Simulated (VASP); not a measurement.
# HC28 (a cell with a defect) in VASP: a series of runs, part 2 of 2

VASP 6.6.1. Earlier steps stand in the parts before.

## 3. Single point, PBE (with an interstitial atom, then relaxed in part)

Contents of INCAR:

```
ALGO     = Normal         # electronic algorithm
EDIFF    = 1E-6           # SCF threshold, eV
ENCUT    = 520            # plane-wave cutoff, eV
GGA      = PE             # functional
ISIF     = 2              # what is computed and relaxed
ISMEAR   = 0              # smearing method
LASPH    = T              # aspherical terms in the spheres
LCHARG   = F              # write CHGCAR
LREAL    = Auto         
LWAVE    = F              # write WAVECAR
NBANDS   = 76             # bands
NELM     = 60             # most SCF steps
PREC     = Accurate       # precision mode
SIGMA    = 0.1            # smearing width, eV
```

Contents of KPOINTS:

```
k-points
0
Gamma
  4 4 3
```

Contents of POSCAR:

```
HC28
1.0
    4.9330655670     -4.2721600996      0.0000000000
   -6.1663319588     -2.1360800497      0.0000000000
    0.0000000000      0.0000000000     -8.4654494173
C H
28 1
Direct
    0.5672093596      0.8622222325      0.7476059602
    0.1427403201      0.7184972002      0.7531752488
    0.7137718404      0.5697014319      0.7476056112
    0.2870274771      0.4332121050      0.7531995604
    0.8574835701      0.2889650951      0.7532218650
    0.4290531594      0.1468812842      0.7604754028
    0.0062822641      0.0087826778      0.7476264846
    0.5709876814      0.8550382317      0.2428898276
    0.1424894648      0.7121458740      0.2429319938
    0.7138638782      0.5692465521      0.2428835181
    0.2852582463      0.4264089226      0.2429300682
    0.8567543547      0.2836448588      0.2429710609
    0.4281693533      0.1407346773      0.2429886210
   -0.0003418828     -0.0020852426      0.2429047101
    0.3329292456      0.6724758269      0.7525665682
    0.9035200850      0.5251596897      0.7525983793
    0.4774385999      0.3848609478      0.7553575726
    0.0508450399      0.2430630328      0.7525994705
    0.6186801279      0.0985110263      0.7553355826
    0.1910842083      0.9572956091      0.7553194391
    0.7624200519      0.8135643078      0.7109178227
    0.5233523821      0.6168833578      0.2428945499
    0.0948347986      0.4740644294      0.2429376386
    0.6662513430      0.3311606442      0.2429765191
    0.2377426080      0.1883921375      0.2429748775
    0.8091431208      0.0455569215      0.2429193173
    0.3805091058      0.9026508670      0.2429607943
    0.9520142696      0.7597588911      0.2429034192
    0.7624543165      0.8135604764      0.5775461919
```

Potentials or basis: VASP PAW PBE potentials, release 64 (C, H).

The run is started by

```bash
$ cat potpaw_PBE.64/C/POTCAR potpaw_PBE.64/H/POTCAR > POTCAR
$ mpirun -np 1 vasp_std > vasp.out
```

OUTCAR:

```text
EDIFF = 1E-6
   ENCUT = 520
   GGA = PE
   ISIF = 2
   ISMEAR = 0
   LASPH = T
   LREAL = Auto
   NELM = 60
   PREC = Accurate

 ion  position               nearest neighbor table
   1  0.567  0.862  0.748-  19 1.41  15 1.41  21 1.49
   2  0.143  0.718  0.753-  15 1.42  20 1.43  16 1.44
   3  0.714  0.570  0.748-  17 1.41  16 1.41  21 1.49
   4  0.287  0.433  0.753-  18 1.42  17 1.43  15 1.44
   5  0.857  0.289  0.753-  16 1.42  19 1.43  18 1.44
[... 1985 lines left out ...]
  Total        4.0251225      4.0333484      0.0860888      0.0102928      0.0009937      0.0065976
  in kB       20.6555712     20.6977839      0.4417788      0.0528191      0.0050992      0.0338568
  external PRESSURE =      13.9317113 kB  Pullay stress =       0.0000000 kB

 VOLUME and BASIS-vectors are now :
 -----------------------------------------------------------------------------
  energy-cutoff  :      520.00
  volume of cell :      312.21
      direct lattice vectors                 reciprocal lattice vectors
     4.933065567 -4.272160100  0.000000000     0.057918202 -0.167195446  0.000000000
    -6.166331959 -2.136080050  0.000000000    -0.115836403 -0.133756357  0.000000000
     0.000000000  0.000000000 -8.465449417     0.000000000  0.000000000 -0.118127219

 POSITION                                       TOTAL-FORCE (eV/Angst)
 -----------------------------------------------------------------------------------
     -2.51867     -4.26498     -6.32882         0.008247      0.004489      0.000491
     -3.72634     -2.14458     -6.37597         0.001888     -0.009427     -0.003357
      0.00812     -4.26628     -6.32882        -0.010663     -0.009192     -0.002557
     -1.25540     -2.15160     -6.37617        -0.001217      0.003161     -0.009432
      2.44817     -4.28056     -6.37636        -0.006799     -0.005143     -0.001202
      1.21083     -2.14673     -6.43777         0.003109     -0.000395     -0.002810
[... 21 lines left out ...]
      0.01142     -5.69006     -2.05629        -0.001331     -0.000835      0.001649
     -1.25545     -4.99516     -4.88919        -0.001356      0.000228      0.032688
 -----------------------------------------------------------------------------------
    total drift:                                0.004479     -0.004434     -0.015246

  FREE ENERGIE OF THE ION-ELECTRON SYSTEM (eV)
  ---------------------------------------------------
  free  energy   TOTEN  =      -260.2114528642 eV

  energy  without entropy=     -260.1747702062  energy(sigma->0) =     -260.19311154
```

stdout:

```text
POSCAR found type information on POSCAR C H
 POSCAR found :  2 types and      29 ions
 scaLAPACK will be used
 LDA part: xc-table for (Slater+PW92), standard interpolation
 POSCAR, INCAR and KPOINTS ok, starting setup
 FFT: planning ... GRIDC
 FFT: planning ... GRID_SOFT
 FFT: planning ... GRID
 WAVECAR not read
 entering main loop
```

It took 7.1 min on 1 thread of Intel Xeon 6975P-C (Granite Rapids), shared host; peak memory 0.6 GiB.

What came out:

- Free energy: -260.2115 eV
- Pressure: 1.4 GPa
- Largest force: 0.033 eV/Å
- Band gap on the k mesh: zero (an odd number of electrons rules out a gap without spin polarisation)

Forces on the atoms (eV/Å):
```
C    0.008  0.004  0.000
C    0.002 -0.009 -0.003
C   -0.011 -0.009 -0.003
C   -0.001  0.003 -0.009
C   -0.007 -0.005 -0.001
C    0.003  0.000 -0.003
C    0.005  0.013  0.004
C   -0.001  0.001 -0.002
C    0.001  0.003  0.003
C   -0.005  0.000 -0.003
C   -0.004  0.003 -0.001
C    0.011 -0.004  0.002
C    0.002  0.003  0.004
C   -0.004 -0.004  0.002
C   -0.009 -0.004 -0.004
C   -0.001  0.014  0.002
C    0.012 -0.019  0.000
C    0.002  0.011 -0.007
C   -0.006 -0.001 -0.010
C    0.000 -0.006 -0.001
C    0.003  0.004 -0.005
C   -0.007  0.005 -0.003
C    0.000 -0.004 -0.002
C    0.003 -0.002 -0.001
C   -0.001 -0.004  0.004
C   -0.004  0.000  0.000
C    0.010  0.007  0.002
C   -0.001 -0.001  0.002
H   -0.001  0.000  0.033
```

Stress tensor (GPa, compression positive):
```
2.07 0.01 0.00
0.01 2.07 0.00
0.00 0.00 0.04
```

Levels at points of the mesh, in eV from the Fermi level:
```csv
k point,band 55,band 56,band 57,band 58,band 59,band 60
"(0.00, 0.00, 0.00)",-3.00,-3.00,0.18,2.95,3.62,3.62
"(0.50, 0.00, 0.00)",-1.90,-1.67,-0.05,1.13,1.14,1.32
"(0.00, 0.50, 0.00)",-1.90,-1.67,-0.05,1.12,1.14,1.32
"(0.50, 0.50, 0.00)",-1.90,-1.67,-0.05,1.12,1.14,1.31
```

Caveat: the cell differs from its parent crystal (with an interstitial atom, then relaxed in part); an odd number of electrons without spin polarisation forces a metal; a magnetic or distorted state may lie lower.

## 4. Single point, PBE

Contents of INCAR:

```
SYSTEM = HC28
PREC = Accurate
ENCUT = 520
EDIFF = 1E-6
ISMEAR = 0
SIGMA = 0.1
LREAL = Auto
LASPH = .TRUE.
NELM = 100
ALGO = Normal
ISIF = 2
LWAVE = .FALSE.
LCHARG = .FALSE.
GGA = PE
NBANDS = 76
```

Contents of KPOINTS:

```
regular mesh
0
G
  4 4 3
  0 0 0
```

Contents of POSCAR:

```
HC28
1.0
    4.9330655670     -4.2721600996      0.0000000000
   -6.1663319588     -2.1360800497      0.0000000000
    0.0000000000      0.0000000000     -8.4654494173
C H
28 1
Direct
    0.5675835936      0.8641169690      0.7546233738
    0.1431145520      0.7203918793      0.7601927178
    0.7141460028      0.5715960606      0.7546230194
    0.2874017260      0.4351067338      0.7602169339
    0.8578577040      0.2908596736      0.7602392599
    0.4294274313      0.1487759143      0.7674928618
    0.0066564562      0.0106772933      0.7546439279
    0.5713619370      0.8569329275      0.2499072283
    0.1428636415      0.7140404928      0.2499493997
    0.7142381192      0.5711412386      0.2499009675
    0.2856324278      0.4283034893      0.2499475097
    0.8571286138      0.2855395498      0.2499884998
    0.4285435174      0.1426292447      0.2500061008
    0.0000323452     -0.0001906221      0.2499221123
    0.3333034725      0.6743704217      0.7595840082
    0.9038942392      0.5270542633      0.7596157845
    0.4778128237      0.3867556927      0.7623750001
    0.0512192679      0.2449576210      0.7596168476
    0.6190543760      0.1004056918      0.7623530284
    0.1914583641      0.9591902777      0.7623368450
    0.7627942643      0.8154590368      0.7179353039
    0.5237265566      0.6187779816      0.2499119534
    0.0952090616      0.4759590569      0.2499550698
    0.6666255734      0.3330553197      0.2499939337
    0.2381167996      0.1902868339      0.2499922799
    0.8095173356      0.0474515638      0.2499367601
    0.3808832673      0.9045455497      0.2499782227
    0.9523884662      0.7616535698      0.2499208129
    0.7628285155      0.8154551388      0.5845636488
```

The run is started by

```bash
$ cat potpaw_PBE.64/C/POTCAR potpaw_PBE.64/H/POTCAR > POTCAR
$ mpirun -np 1 vasp_std > vasp.out
```

It took 8 min on 1 thread of Intel Xeon 6975P-C (Granite Rapids), shared host; peak memory 0.6 GiB.

The run converged. Its results:

| Property | Result |
| --- | --- |
| Free energy | -260.2101 eV |
| Pressure | 1.4 GPa |
| Largest force | 0.032 eV/Å |
| Band gap on the k mesh | zero (an odd number of electrons rules out a gap without spin polarisation) |

Forces in eV/Å, atoms in the order of the input:
```
C    0.007  0.004 -0.002
C    0.002 -0.008  0.001
C   -0.006 -0.002 -0.007
C   -0.006  0.004 -0.002
C   -0.007 -0.002 -0.001
C    0.003 -0.003 -0.008
C    0.002  0.014 -0.005
C    0.005 -0.006 -0.004
C   -0.010 -0.006  0.000
C   -0.006 -0.006 -0.004
C   -0.001  0.007 -0.001
C    0.009  0.000  0.002
C   -0.003  0.006  0.001
C    0.001 -0.001 -0.003
C   -0.008 -0.002 -0.003
C    0.000  0.016  0.001
C    0.016 -0.014  0.006
C    0.003  0.008 -0.002
C   -0.001  0.002  0.005
C    0.003 -0.004  0.000
C   -0.004 -0.003 -0.001
C   -0.011  0.000 -0.001
C    0.003 -0.008 -0.001
C    0.001  0.000 -0.001
C    0.006 -0.008  0.000
C   -0.008  0.003 -0.001
C    0.005  0.006 -0.001
C    0.007  0.003 -0.001
H   -0.001  0.000  0.032
```

Stress tensor (GPa, compression positive):
```
 2.07  0.00 -0.01
 0.00  2.06  0.00
-0.01  0.00  0.04
```

Levels at points of the mesh, in eV from the Fermi level:
```csv
k point,band 54,band 55,band 56,band 57,band 58,band 59,band 60,band 61
"(0.00, 0.00, 0.00)",-3.37,-3.00,-3.00,0.18,2.95,3.62,3.62,3.63
"(0.50, 0.00, 0.00)",-1.98,-1.90,-1.67,-0.05,1.13,1.14,1.32,1.38
"(0.00, 0.50, 0.00)",-1.98,-1.90,-1.67,-0.05,1.12,1.14,1.32,1.38
"(0.50, 0.50, 0.00)",-1.98,-1.90,-1.67,-0.05,1.12,1.14,1.31,1.38
```

Caveat: an odd number of electrons without spin polarisation forces a metal; a magnetic or distorted state may lie lower.
